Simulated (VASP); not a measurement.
# BeS (R3m) in VASP: single point with PBE

Aim: the single point of BeS with PBE.

Everything below comes from runs of VASP 6.6.1. Logs are shortened: lines on timing, memory, paths and dates and some standing lists are left out, and cuts for length are marked.

## 1. The cell of the first run

The structure is trigonal, space group R3m (No. 160). Conventional cell: a = 3.511 Å, b = 3.511 Å, c = 8.852 Å, α = 90.00°, β = 90.00°, γ = 120.00°. Within 2.8 Å of Be (site symmetry 3m) lie 4 S at 2.09 to 2.42 Å. S (site symmetry 3m) has 4 Be at 2.09 to 2.42 Å within 2.8 Å.

## 2. Single point, PBE (strained and its atoms moved)

Input file INCAR:

```
SYSTEM = BeS
PREC = Accurate ; ENCUT = 600
EDIFF = 1E-6 ; ISMEAR = 0
SIGMA = 0.02 ; LREAL = .FALSE.
LASPH = .TRUE. ; NELM = 120
ALGO = Normal ; ISIF = 2
LWAVE = .FALSE. ; LCHARG = .FALSE.
GGA = PE ; NBANDS = 11
GGA_COMPAT = .FALSE.
```

Input file KPOINTS:

```
Automatic mesh
0
G
  8 8 8
  0 0 0
```

Input file POSCAR:

```
BeS
1.0
    0.0485000000      2.5310937500      2.5310937500
    2.5310937500      0.0485000000      2.5310937500
    2.5310937500      2.5310937500      0.0485000000
Be S
1 1
Direct
    0.0119041293      0.0119041293      0.0119041293
    0.7380958707      0.7380958707      0.7380958707
```

Potentials or basis: VASP PAW PBE potentials, release 64 (Be, S).

On the command line:

```console
> cat potpaw_PBE.64/Be/POTCAR potpaw_PBE.64/S/POTCAR > POTCAR
> mpirun -np 1 vasp_std > vasp.out
```

OUTCAR:

```text
SYSTEM = BeS
   PREC = Accurate
   ENCUT = 600
   EDIFF = 1E-6
   ISMEAR = 0
   LREAL = .FALSE.
   LASPH = .TRUE.
   NELM = 120
   ISIF = 2
   GGA = PE

 ion  position               nearest neighbor table
   1  0.012  0.012  0.012-   2 2.09   2 2.09   2 2.09   2 2.42
   2  0.738  0.738  0.738-   1 2.09   1 2.09   1 2.09   1 2.42

  LATTYP: Found a trigonal (rhomboedric) cell.
 ALAT       =     3.5798356656
 COS(alpha) =     0.5190663839

  Lattice vectors:

 A1 = (   0.0485000000,   2.5310937500,   2.5310937500)
 A2 = (   2.5310937500,   0.0485000000,   2.5310937500)
 A3 = (   2.5310937500,   2.5310937500,   0.0485000000)

Analysis of symmetry for initial positions (statically):
=====================================================================
 Subroutine PRICEL returns:
 Original cell was already a primitive cell.

 Routine SETGRP: Setting up the symmetry group for a
 trigonal (rhombohedral) supercell.

 Subroutine GETGRP returns: Found  6 space group operations
 (whereof  6 operations were pure point group operations)
 out of a pool of 12 trial point group operations.

The static configuration has the point symmetry C_3v.

Analysis of symmetry for dynamics (positions and initial velocities):
=====================================================================
 Subroutine PRICEL returns:
 Original cell was already a primitive cell.

 Routine SETGRP: Setting up the symmetry group for a
 trigonal (rhombohedral) supercell.

 Subroutine GETGRP returns: Found  6 space group operations
 (whereof  6 operations were pure point group operations)
 out of a pool of 12 trial point group operations.

The dynamic configuration has the point symmetry C_3v.

 Subroutine INISYM returns: Found  6 space group operations
 (whereof  6 operations are pure point group operations),
 and found     1 'primitive' translations

----------------------------------------------------------------------------------------

                                     Primitive cell

  volume of cell :      31.4986

  direct lattice vectors                    reciprocal lattice vectors
     0.048500000  2.531093750  2.531093750    -0.203313554  0.199490973  0.199490973
     2.531093750  0.048500000  2.531093750     0.199490973 -0.203313554  0.199490973
     2.531093750  2.531093750  0.048500000     0.199490973  0.199490973 -0.203313554

  length of vectors
     3.579835666  3.579835666  3.579835666     0.347749475  0.347749475  0.347749475

  position of ions in fractional coordinates (direct lattice)
     0.011904129  0.011904129  0.011904129
     0.738095871  0.738095871  0.738095871

  ion indices of the primitive-cell ions
   primitive index   ion index
                 1           1
                 2           2
[... 85 lines left out ...]
   EMIN   =  10.00;   EMAX   =-10.00  energy-range for DOS
   EFERMI =   0.00;   METHOD = LEGACY
   ISMEAR =     0;   SIGMA  =   0.02  broadening in eV -4-tet -1-fermi 0-gaus
   EFERMI_NEDOS =   21; number of points for ismear=-14 and -15
   IALGO  =     38    algorithm
   IMIX   =      4    mixing-type and parameters
     AMIX     =   0.40;   BMIX     =  1.00
     AMIX_MAG =   1.60;   BMIX_MAG =  1.00
  volume/ion in A,a.u.               =      15.75       106.28
  Fermi-wavevector in a.u.,A,eV,Ry     =   1.036751  1.959176 14.624268  1.074853
  Thomas-Fermi vector in A             =   2.171157
   LORBIT       =      0    0 simple, 1 ext, 2 COOP (PROOUT), +10 PAW based schemes
   GGA     = PE    functional components
   LHFCALC =     F    Hartree Fock is set to
   AEXX    =    0.0000 exact exchange contribution
   IVDW    =     0    specifies the selected vdW correction
   LEPSILON=     F    determine dielectric tensor
   LRPA    =     F    only Hartree local field effects (RPA)
 non-spin polarized calculation
 Gauss-broadening in eV      SIGMA  =   0.02
  energy-cutoff  :      600.00
  volume of cell :       31.50
 maximum number of plane-waves:      1064
 NGX is ok and might be reduce to    30
   NGX = 15   NGY = 15   NGZ = 15

 number of electron       8.0000000 magnetization

 Free energy of the ion-electron system (eV)
  ---------------------------------------------------
  ext. energy  EPLUGINS =         0.00000000
  ---------------------------------------------------
  free energy    TOTEN  =        -9.85357150 eV

  energy without entropy =       -9.85357150  energy(sigma->0) =       -9.85357150

 E-fermi :   3.7541     XC(G=0):  -9.3157

 val. band max:        3.6255209207   @ k =   0.0000   0.0000   0.0000
 cond. band min:       6.4574421973   @ k =   0.5000   0.5000  -0.0000
 fundamental gap:      2.8319212766
 Fermi energy:         3.7540909528

 k-point     1 :       0.0000    0.0000    0.0000
  band No.  band energies     occupation
      1      -9.8978      2.00000
      2       2.8438      2.00000
      3       2.8438      2.00000
      4       3.6255      2.00000
      5       8.0715      0.00000
      6       8.9410      0.00000
      7       9.1151      0.00000
      8       9.1151      0.00000
      9      15.8537      0.00000
     10      15.8537      0.00000
     11      16.7474      0.00000
[... 309 lines left out ...]
 k-point    24 :       0.3750    0.1250    0.1250
  band No.  band energies     occupation
      1      -9.0529      2.00000
      2      -0.3694      2.00000
      3       1.9009      2.00000
      4       2.2264      2.00000
      5       8.9872      0.00000
      6       9.6264      0.00000
      7      10.6610      0.00000
      8      11.8634      0.00000
      9      13.9077      0.00000
     10      16.5119      0.00000
     11      17.8755      0.00000

 [... further k-points ...]

------------------------ aborting loop because EDIFF is reached ----------------------------------------

  FORCE on cell =-STRESS in cart. coord.  units (eV):
  Direction    XX          YY          ZZ          XY          YZ          ZX
  --------------------------------------------------------------------------------------
  -------------------------------------------------------------------------------------
  Total       -0.8814677     -0.8814677     -0.8814677     -0.1868117     -0.1868117     -0.1868117
  in kB      -44.8359485    -44.8359485    -44.8359485     -9.5021944     -9.5021944     -9.5021944
  external PRESSURE =     -44.8359485 kB  Pullay stress =       0.0000000 kB

 VOLUME and BASIS-vectors are now :
 -----------------------------------------------------------------------------
  energy-cutoff  :      600.00
  volume of cell :       31.50
      direct lattice vectors                 reciprocal lattice vectors
     0.048500000  2.531093750  2.531093750    -0.203313554  0.199490973  0.199490973
     2.531093750  0.048500000  2.531093750     0.199490973 -0.203313554  0.199490973
     2.531093750  2.531093750  0.048500000     0.199490973  0.199490973 -0.203313554

 POSITION                                       TOTAL-FORCE (eV/Angst)
 -----------------------------------------------------------------------------------
      0.06084      0.06084      0.06084        -0.433896     -0.433896     -0.433896
      3.77218      3.77218      3.77218         0.433896      0.433896      0.433896
 -----------------------------------------------------------------------------------
    total drift:                                0.000052      0.000052      0.000052

  FREE ENERGIE OF THE ION-ELECTRON SYSTEM (eV)
  ---------------------------------------------------
  free  energy   TOTEN  =        -9.8535714969 eV

  energy  without entropy=       -9.8535714969  energy(sigma->0) =       -9.85357150
```

OSZICAR:

```text
N       E                     dE             d eps       ncg     rms          rms(c)
DAV:   1     0.231906576358E+02    0.23191E+02   -0.40624E+03  1430   0.691E+02
DAV:   2    -0.848523853244E+01   -0.31676E+02   -0.30548E+02  1845   0.119E+02
DAV:   3    -0.999936472829E+01   -0.15141E+01   -0.15113E+01  1903   0.267E+01
DAV:   4    -0.100093557292E+02   -0.99910E-02   -0.99881E-02  1742   0.248E+00
DAV:   5    -0.100094434203E+02   -0.87691E-04   -0.87688E-04  1863   0.231E-01    0.508E+00
DAV:   6    -0.988032534650E+01    0.12912E+00   -0.17409E-01  1657   0.183E+00    0.349E+00
DAV:   7    -0.985179712017E+01    0.28528E-01   -0.10148E-01  1724   0.163E+00    0.126E+00
DAV:   8    -0.985345625567E+01   -0.16591E-02   -0.86050E-03  1834   0.475E-01    0.104E-01
DAV:   9    -0.985345990798E+01   -0.36523E-05   -0.55055E-04  1753   0.154E-01    0.465E-02
DAV:  10    -0.985356414844E+01   -0.10424E-03   -0.13285E-04  1721   0.736E-02    0.241E-02
DAV:  11    -0.985357053715E+01   -0.63887E-05   -0.11485E-05  1919   0.196E-02    0.183E-02
DAV:  12    -0.985357149692E+01   -0.95977E-06   -0.96506E-07  1748   0.613E-03
   1 F= -.98535715E+01 E0= -.98535715E+01  d E =-.248709E-22
```

Run time: 59 s. Hardware: 1 thread of Intel Xeon 8259CL, shared host; peak memory 0.18 GiB.

What came out:

```
Free energy            : -9.8536 eV
Pressure               : -4.5 GPa
Largest force          : 0.752 eV/Å
Band gap on the k mesh : 2.83 eV (least direct gap 4.45 eV)
```

Forces on the atoms (eV/Å):
```
Be  -0.434 -0.434 -0.434
S    0.434  0.434  0.434
```

Levels at points of the mesh, in eV from the valence-band top:
```tsv
k point	band 2	band 3	band 4	band 5	band 6	band 7
(0.00, 0.00, 0.00)	-0.78	-0.78	0.00	4.45	5.32	5.49
(0.50, 0.00, 0.00)	-5.73	-1.84	-0.82	4.46	5.53	7.22
(0.50, 0.50, 0.00)	-5.04	-2.91	-2.54	2.83	4.45	11.59
(0.50, 0.50, 0.50)	-5.31	-1.43	-1.43	4.86	5.84	5.84
```

Caveat: the cell differs from its parent crystal (strained and its atoms moved); the cell stands under tension. A k mesh can miss the band edges.
